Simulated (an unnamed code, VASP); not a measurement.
## Two plane-wave programs on TaSi2

INCAR

```
PREC = Accurate
ENCUT = 520
EDIFF = 1E-8
ISMEAR = -1
SIGMA = 0.05
LREAL = F
LASPH = T
NELM = 150
ALGO = Normal
ISIF = 2
LWAVE = F
LCHARG = F
MAGMOM = 0 0 0 0 0 0 0 0 0 0 0 0 0 0 0 0 0 0 0 0 0 0 0 0 0 0 0
LORBIT = 11
LSORBIT = T
GGA_COMPAT = F
LORBMOM = T
LMAXMIX = 4
GGA = PE
LEFG = T
NBANDS = 76
KPAR = 2
```

File KPOINTS:

```
Automatic mesh
0
Gamma
  8 8 5
```

Contents of POSCAR:

```
TaSi2
1.0
    4.7799993808      0.0000000000      0.0000000000
   -2.3899996904      4.1396008938      0.0000000000
    0.0000000000      0.0000000000      6.5640000000
Ta Si
3 6
Direct
    0.5000000000      0.0000000000      0.5000000000
    0.5000000000      0.5000000000      0.8333333333
    0.0000000000      0.5000000000      0.1666666667
    0.1589278110      0.3178556221      0.5000000000
    0.8410721890      0.1589278110      0.8333333333
    0.6821443779      0.8410721890      0.1666666667
    0.8410721890      0.6821443779      0.5000000000
    0.1589278110      0.8410721890      0.8333333333
    0.3178556221      0.1589278110      0.1666666667
```

Input for the unnamed code:

```yaml
crystal:
  lattice:
    - [4.7799993808, 0.0, 0.0]
    - [-2.3899996904, 4.1396008938, 0.0]
    - [0.0, 0.0, 6.564]
  atoms:
    - { symbol: Ta, position: [0.5, 0.0, 0.5] }
    - { symbol: Ta, position: [0.5, 0.5, 0.8333333333] }
    - { symbol: Ta, position: [0.0, 0.5, 0.1666666667] }
    - { symbol: Si, position: [0.158927811, 0.3178556221, 0.5] }
    - { symbol: Si, position: [0.841072189, 0.158927811, 0.8333333333] }
    - { symbol: Si, position: [0.6821443779, 0.841072189, 0.1666666667] }
    - { symbol: Si, position: [0.841072189, 0.6821443779, 0.5] }
    - { symbol: Si, position: [0.158927811, 0.841072189, 0.8333333333] }
    - { symbol: Si, position: [0.3178556221, 0.158927811, 0.1666666667] }
kpoints:
  mp_grid: { grid: [8, 8, 5] }
scf:
  occupations: { method: fermi_dirac, width: 0.05 }
hamiltonian:
  xc: pbe
  pseudopotentials: { kind: paw_fr }
output:
  forces: true
  stress: true
  populations: true
  efg: { quadrupole_moments_barn: { Ta: 3.17 }, contact_densities: true }
magnetization:
  noncollinear: true
  spin_orbit: true
```

Alike in both runs: task electric field gradients; functional PBE; k mesh 8 × 8 × 5; occupations fermi-dirac, width 0.05 eV; non-collinear spin, spin-orbit coupling.

|  | VASP | unnamed code |
| --- | --- | --- |
| version | VASP 6.6.1 | unnamed code |
| potentials or method | VASP PAW PBE potentials, release 64 (Ta_pv, Si) | plane-wave PAW |
| plane-wave cutoff (eV) | 520 | 420 |
| valence electrons in the cell | 57 | 63 |

```csv
,VASP,unnamed code,unnamed code less VASP
pressure (GPa),3.2,2.9,-0.32
"traceless stress, the component that is largest in VASP (GPa)",0.30,0.24,-0.057
size of Vzz on the site where it differs most (V/Å²),54.4,65.3,+10.92
```

The functional is the same, so the differences come from potentials, cutoffs and numerics. VASP's potentials hold 57 valence electrons a cell and the unnamed code's 63, so a difference there can come from the potentials and not from the codes.

Time and hardware:

|  | unnamed code | VASP |
| --- | --- | --- |
| wall time | 229 s | not given |
| run on | 1 thread | 2 cores (one MPI rank each) |
| processor | Arm Neoverse N1 | Intel Xeon Platinum 8488C (Sapphire Rapids) |
| launch command | `dft run input.yaml --threads 1 --pin off --max-ram 3072MiB --backend cpu --events-out ev --progress --plain --runs-dir out` | `mpirun -np 2 vasp_ncl > vasp.out` |

Each time is that of a single run on a host shared with other jobs, which can slow it. A run may also have computed things that aren't shown. The unnamed code was a development build.
